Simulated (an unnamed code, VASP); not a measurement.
**Two plane-wave programs on Ga4As3N**

```
Ga As N
1.0
     3.64035    0.00000    0.00000
     0.00000    3.64035    0.00000
     0.00000    0.00000   10.98886
Ga As N
4 3 1
Direct
  0.00000 0.00000 0.17691
  0.50000 0.50000 0.50000
  0.00000 0.00000 0.82309
  0.50000 0.50000 0.00000
  0.50000 0.50000 0.23318
  0.00000 0.00000 0.50000
  0.50000 0.50000 0.76682
  0.00000 0.00000 0.00000
```

Alike in both runs: functional PBE; k mesh 6 × 6 × 2; occupations gaussian, width 0.1 eV; no spin polarisation.

The unnamed code relaxed the structure, and its values are those at the end. VASP's run is a single point on that final structure, the one shown.

```csv
,VASP,unnamed code
version,VASP 6.6.1,unnamed code
potentials or method,"VASP PAW PBE potentials, release 64 (Ga_d, As, N)","scalar-relativistic, plane waves, PAW"
plane-wave cutoff (eV),520,420
valence electrons in the cell,72,102
```

VASP gave:

```
gap on the k mesh at the Fermi level (eV) : none
pressure (GPa)                            : 0.1
rms of the force components (eV/Å)        : 0.007
```

**Question.** Which values does the unnamed code return?

**Answer.** gap on the k mesh at the Fermi level (eV): none; pressure (GPa): 0.0; rms of the force components (eV/Å): 0.004.

A gap of «none» marks a metal or a gap that the smearing closes. With one functional, cell and mesh, what is left measures potentials, basis and numerics. VASP's potentials hold 72 valence electrons a cell and the unnamed code's 102, so a difference there can come from the potentials and not from the codes.

Run times:

|  | unnamed code | VASP |
| --- | --- | --- |
| wall time | 41 s | not given |
| run on | 1 thread | 1 core |
| processor | Intel Xeon Platinum 8488C (Sapphire Rapids) | Intel Xeon 8259CL |
| launch command | `dft run input.yaml --threads 1 --pin off --max-ram 2560MiB --backend cpu --events-out ev --progress --plain --runs-dir out` | `mpirun -np 1 vasp_std > vasp.out` |

Each run was timed once on a host shared with other jobs, which can slow it. The unnamed code's time covers its whole relaxation, of 5 steps. The unnamed code was a development build.
